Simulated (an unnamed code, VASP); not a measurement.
**B in VASP and in the unnamed code**

```
B
1.0
     0.00000    1.43617    1.43617
     1.43617    0.00000    1.43617
     1.43617    1.43617    0.00000
B
1
Direct
  0.00000 0.00000 0.00000
```

Alike in both runs: task single point; functional LDA; k mesh 21 × 21 × 21; occupations fermi-dirac, width 0.1 eV; no spin polarisation.

|  | VASP | unnamed code |
| --- | --- | --- |
| version | VASP 6.6.1 | unnamed code |
| potentials or method | VASP PAW LDA potentials, release 64 (B), cutoff 520 eV | plane waves (420 eV) with PAW, scalar-relativistic |
| valence electrons in the cell | 3 | 3 |

VASP gave:

| Quantity | Value |
| --- | --- |
| pressure (GPa) | -10.1 |

Problem. Estimate the unnamed code's values.

Solution. Pressure (GPa): -10.6.

LDA's correlation is that of Perdew and Zunger in VASP and of Perdew and Wang (1992) in the unnamed code.

Run times:

- unnamed code: 0.62 s of wall time on 2 threads of an Arm Neoverse V1.

Each run was timed once on a host shared with other jobs, which can slow it. A time includes anything else that the run computed. The unnamed code was a development build.
